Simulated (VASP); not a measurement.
# Pd (R-3m) in VASP: single point with PBEsol

Aim: the single point of Pd with PBEsol.

Program: VASP 6.6.1. These are calculated values, not measurements. Logs are shortened: lines on timing, memory, paths and dates and some standing lists are left out, and cuts for length are marked.

**1. The cell of the first run**

It takes space group R-3m (No. 166, trigonal). The conventional cell has a = 2.874 Å, b = 2.874 Å, c = 14.088 Å, α = 90.00°, β = 90.00°, γ = 120.00°. Pd (site symmetry -3m) has 6 Pd at 2.87 Å within 3.8 Å.

**2. Single point, PBEsol**

File INCAR:

```
SYSTEM = Pd
PREC = Accurate
ENCUT = 500
EDIFF = 1E-6
ISMEAR = 1
SIGMA = 0.1
LREAL = .FALSE.
LASPH = .TRUE.
NELM = 120
ALGO = Normal
ISIF = 2
LWAVE = .FALSE.
LCHARG = .FALSE.
GGA = PS
NBANDS = 11
GGA_COMPAT = .FALSE.
```

File KPOINTS:

```
Automatic mesh
0
G
  9 9 9
  0 0 0
```

File POSCAR:

```
Pd
1.0
    1.4370470000      0.8296790000      4.6959430000
   -1.4370470000      0.8296790000      4.6959430000
    0.0000000000     -1.6593590000      4.6959430000
Pd
1
Direct
    0.5000000000      0.5000000000      0.5000000000
```

Potentials or basis: VASP PAW PBE potentials, release 64 (Pd).

On the command line:

```console
cat potpaw_PBE.64/Pd/POTCAR > POTCAR
mpirun -np 1 vasp_std > vasp.out
```

OUTCAR:

```text
SYSTEM = Pd
   PREC = Accurate
   ENCUT = 500
   EDIFF = 1E-6
   ISMEAR = 1
   LREAL = .FALSE.
   LASPH = .TRUE.
   NELM = 120
   ISIF = 2
   GGA = PS

 ion  position               nearest neighbor table
   1  0.500  0.500  0.500-

  LATTYP: Found a trigonal (rhomboedric) cell.
 ALAT       =     4.9804971622
 COS(alpha) =     0.8334952810

  Lattice vectors:

 A1 = (   1.4370470000,   0.8296790000,   4.6959430000)
 A2 = (  -1.4370470000,   0.8296790000,   4.6959430000)
 A3 = (   0.0000000000,  -1.6593590000,   4.6959430000)

Analysis of symmetry for initial positions (statically):
=====================================================================
 Subroutine PRICEL returns:
 Original cell was already a primitive cell.

 Routine SETGRP: Setting up the symmetry group for a
 trigonal (rhombohedral) supercell.

 Subroutine GETGRP returns: Found 12 space group operations
 (whereof 12 operations were pure point group operations)
 out of a pool of 12 trial point group operations.

The static configuration has the point symmetry D_3d.

Analysis of symmetry for dynamics (positions and initial velocities):
=====================================================================
 Subroutine PRICEL returns:
 Original cell was already a primitive cell.

 Routine SETGRP: Setting up the symmetry group for a
 trigonal (rhombohedral) supercell.

 Subroutine GETGRP returns: Found 12 space group operations
 (whereof 12 operations were pure point group operations)
 out of a pool of 12 trial point group operations.

The dynamic configuration has the point symmetry D_3d.

 Subroutine INISYM returns: Found 12 space group operations
 (whereof 12 operations are pure point group operations),
 and found     1 'primitive' translations

----------------------------------------------------------------------------------------

                                     Primitive cell

  volume of cell :      33.5935

  direct lattice vectors                    reciprocal lattice vectors
     1.437047000  0.829679000  4.695943000     0.347935732  0.200880822  0.070983272
    -1.437047000  0.829679000  4.695943000    -0.347935732  0.200880822  0.070983272
     0.000000000 -1.659359000  4.695943000     0.000000000 -0.401761644  0.070983229

  length of vectors
     4.980497162  4.980497162  4.980497259     0.407984072  0.407984072  0.407984115

  position of ions in fractional coordinates (direct lattice)
     0.500000000  0.500000000  0.500000000

  ion indices of the primitive-cell ions
   primitive index   ion index
                 1           1

----------------------------------------------------------------------------------------

 KPOINTS: Automatic mesh

Automatic generation of k-mesh.
 Grid dimensions read from file:
 generate k-points for:    9    9    9

 Generating k-lattice:

  Cartesian coordinates                     Fractional coordinates (reciprocal lattice)
     0.038659526  0.022320091  0.007887030     0.111111111  0.000000000  0.000000000
    -0.038659526  0.022320091  0.007887030     0.000000000  0.111111111  0.000000000
     0.000000000 -0.044640183  0.007887025     0.000000000  0.000000000  0.111111111

  Length of vectors
     0.045331564  0.045331564  0.045331568

  Shift w.r.t. Gamma in fractional coordinates (k-lattice)
     0.000000000  0.000000000  0.000000000

 Subroutine IBZKPT returns following result:
 ===========================================

 Found     85 irreducible k-points:

 Following reciprocal coordinates:
            Coordinates               Weight
  0.000000  0.000000  0.000000      1.000000
  0.111111  0.000000  0.000000      6.000000
  0.222222  0.000000  0.000000      6.000000
  0.333333  0.000000 -0.000000      6.000000
  0.444444  0.000000  0.000000      6.000000
  0.111111  0.111111  0.000000      6.000000
[... 16 lines left out ...]
 -0.333333  0.333333  0.000000      6.000000
  0.444444  0.444444  0.000000      6.000000
 [... further k-points ...]
   k-points           NKPTS =     85   k-points in BZ     NKDIM =     85   number of bands    NBANDS=     11
   number of dos      NEDOS =    301   number of ions     NIONS =      1
   total plane-waves  NPLWV =  46656
   dimension x,y,z NGX =    36 NGY =   36 NGZ =   36
   dimension x,y,z NGXF=    72 NGYF=   72 NGZF=   72
   ions per type =               1
   NGX,Y,Z   is equivalent  to a cutoff of  12.02, 12.02, 12.02 a.u.
   NGXF,Y,Z  is equivalent  to a cutoff of  24.03, 24.03, 24.03 a.u.
 SYSTEM =  Pd
   PREC   = accura    normal or accurate (medium, high low for compatibility)
   ISTART =      0    job   : 0-new  1-cont  2-samecut
   ICHARG =      2    charge: 1-file 2-atom 10-const
   ISPIN  =      1    spin polarized calculation?
   LNONCOLLINEAR =      F non collinear calculations
   LSORBIT =      F    spin-orbit coupling
   LASPH  =      T    aspherical Exc in radial PAW
   ENCUT  =  500.0 eV  36.75 Ry    6.06 a.u.   9.08  9.08  9.08*2*pi/ulx,y,z
   NELM   =    120;   NELMIN=  2; NELMDL= -5     # of ELM steps
   EDIFF  = 0.1E-05   stopping-criterion for ELM
   LREAL  =      F    real-space projection
   EDIFFG = 0.1E-04   stopping-criterion for IOM
   NSW    =      0    number of steps for IOM
   IBRION =     -1    ionic relax: 0-MD 1-quasi-New 2-CG
   NFREE  =      0    steps in history (QN), initial steepest desc. (CG)
   ISIF   =      2    stress and relaxation
   ISYM   =      2    0-nonsym 1-usesym 2-fastsym
   POTIM  = 0.5000    time-step for ionic-motion
   TEBEG  =    0.0;   TEEND  =   0.0 temperature during run
   PSTRESS=    0.0 pullay stress
   NELECT =      10.0000    total number of electrons
   NUPDOWN=      -1.0000    fix difference up-down
   EMIN   =  10.00;   EMAX   =-10.00  energy-range for DOS
   EFERMI =   0.00;   METHOD = LEGACY
   ISMEAR =     1;   SIGMA  =   0.10  broadening in eV -4-tet -1-fermi 0-gaus
   EFERMI_NEDOS =   21; number of points for ismear=-14 and -15
   IALGO  =     38    algorithm
   IMIX   =      4    mixing-type and parameters
     AMIX     =   0.40;   BMIX     =  1.00
     AMIX_MAG =   1.60;   BMIX_MAG =  1.00
  volume/ion in A,a.u.               =      33.59       226.70
  Fermi-wavevector in a.u.,A,eV,Ry     =   1.093091  2.065643 16.256899  1.194848
  Thomas-Fermi vector in A             =   2.229370
   LORBIT       =      0    0 simple, 1 ext, 2 COOP (PROOUT), +10 PAW based schemes
   GGA     = PS    functional components
   LHFCALC =     F    Hartree Fock is set to
   AEXX    =    0.0000 exact exchange contribution
   IVDW    =     0    specifies the selected vdW correction
   LEPSILON=     F    determine dielectric tensor
   LRPA    =     F    only Hartree local field effects (RPA)
 non-spin polarized calculation
 Methfessel and Paxton  Order N= 1 SIGMA  =   0.10
  energy-cutoff  :      500.00
  volume of cell :       33.59
 maximum number of plane-waves:       864
   NGX = 19   NGY = 19   NGZ = 19

 number of electron      10.0000003 magnetization

 Free energy of the ion-electron system (eV)
  ---------------------------------------------------
  ext. energy  EPLUGINS =         0.00000000
  ---------------------------------------------------
  free energy    TOTEN  =        -4.24386500 eV

  energy without entropy =       -4.24188222  energy(sigma->0) =       -4.24320407

 E-fermi :   0.7095     XC(G=0):  -8.3425

 val. band max:        0.7011236524   @ k =  -0.3333  -0.4444   0.2222
 cond. band min:       0.7125142728   @ k =  -0.4444   0.1111   0.0000
 fundamental gap:      0.0113906204
 Fermi energy:         0.7095263589

 k-point     1 :       0.0000    0.0000    0.0000
  band No.  band energies     occupation
      1      -3.1111      2.00000
      2      -0.8411      2.00000
      3      -0.8411      2.00000
      4      -0.5157      2.00000
      5       0.7921      0.00721
      6       0.7921      0.00720
      7       5.2888      0.00000
      8       9.0982      0.00000
      9      19.0781      0.00000
     10      23.5657      0.00000
     11      24.1116      0.00000

 k-point     2 :       0.1111    0.0000    0.0000
  band No.  band energies     occupation
      1      -2.7505      2.00000
      2      -0.9603      2.00000
      3      -0.6336      2.00000
      4      -0.3843      2.00000
      5       0.4516      2.00162
      6       0.7477      0.40351
      7       5.8305      0.00000
      8       9.3728      0.00000
      9      18.8151      0.00000
     10      21.3096      0.00000
     11      22.5777      0.00000

 k-point     3 :       0.2222    0.0000    0.0000
  band No.  band energies     occupation
      1      -2.0864      2.00000
      2      -0.8591      2.00000
      3      -0.2281      2.00000
      4      -0.0722      2.00000
      5       0.0286      2.00000
      6       0.6368      1.93791
      7       7.0240      0.00000
      8      10.2692      0.00000
      9      15.5848      0.00000
     10      18.9565      0.00000
     11      20.2569      0.00000

 k-point     4 :       0.3333    0.0000   -0.0000
  band No.  band energies     occupation
      1      -2.2042      2.00000
      2      -0.7769      2.00000
      3       0.0648      2.00000
      4       0.5136      2.01820
      5       0.6445      1.88241
      6       1.1414     -0.00000
      7       8.3822      0.00000
      8      11.1871      0.00000
      9      12.2457      0.00000
     10      15.9788      0.00000
     11      18.1952      0.00000
[... 239 lines left out ...]
 k-point    22 :      -0.4444    0.3333   -0.0000
  band No.  band energies     occupation
      1      -1.5776      2.00000
      2      -0.8692      2.00000
      3      -0.2661      2.00000
      4      -0.0820      2.00000
      5       0.5489      2.04559
      6       5.6101      0.00000
      7       9.0553      0.00000
      8       9.5806      0.00000
      9      11.1840      0.00000
     10      12.6262      0.00000
     11      17.3348      0.00000

 k-point    23 :      -0.3333    0.3333    0.0000
  band No.  band energies     occupation
      1      -0.8930      2.00000
      2      -0.8830      2.00000
      3      -0.5516      2.00000
      4      -0.5202      2.00000
      5       0.4955      2.00990
      6       8.0301      0.00000
      7       8.4777      0.00000
      8       8.6113      0.00000
      9      11.1946      0.00000
     10      12.8793      0.00000
     11      15.5862      0.00000

 k-point    24 :       0.4444    0.4444    0.0000
  band No.  band energies     occupation
      1      -2.4228      2.00000
      2      -1.1304      2.00000
      3       0.4469      2.00129
      4       0.5006      2.01184
      5       1.1725     -0.00000
      6       3.6013      0.00000
      7       8.2656      0.00000
      8       8.6008      0.00000
      9      11.9495      0.00000
     10      16.3734      0.00000
     11      16.4210      0.00000

 [... further k-points ...]

------------------------ aborting loop because EDIFF is reached ----------------------------------------

  FORCE on cell =-STRESS in cart. coord.  units (eV):
  Direction    XX          YY          ZZ          XY          YZ          ZX
  --------------------------------------------------------------------------------------
  -------------------------------------------------------------------------------------
  Total       -3.4113862     -3.4113851     -0.3030368      0.0000000      0.0000000     -0.0000000
  in kB     -162.6994788   -162.6994243    -14.4527566      0.0000000      0.0000010     -0.0000000
  external PRESSURE =    -113.2838866 kB  Pullay stress =       0.0000000 kB

 VOLUME and BASIS-vectors are now :
 -----------------------------------------------------------------------------
  energy-cutoff  :      500.00
  volume of cell :       33.59
      direct lattice vectors                 reciprocal lattice vectors
     1.437047000  0.829679000  4.695943000     0.347935732  0.200880822  0.070983272
    -1.437047000  0.829679000  4.695943000    -0.347935732  0.200880822  0.070983272
     0.000000000 -1.659359000  4.695943000     0.000000000 -0.401761644  0.070983229

 POSITION                                       TOTAL-FORCE (eV/Angst)
 -----------------------------------------------------------------------------------
      0.00000     -0.00000      7.04391         0.000000     -0.000000      0.000000
 -----------------------------------------------------------------------------------
    total drift:                                0.000000     -0.000000      0.000000

  FREE ENERGIE OF THE ION-ELECTRON SYSTEM (eV)
  ---------------------------------------------------
  free  energy   TOTEN  =        -4.2438649956 eV

  energy  without entropy=       -4.2418822211  energy(sigma->0) =       -4.24320407
```

It took 23 s on 1 thread of Intel Xeon 6975P-C (Granite Rapids), shared host; peak memory 0.21 GiB.

Results:

```
Free energy            : -4.2439 eV
Pressure               : -11.3 GPa
Band gap on the k mesh : zero (bands 5 and 6 overlap by 0.54 eV)
```

Caveat: the cell stands under tension; the PAW data sets were made with another functional, which shifts forces and pressure a little.
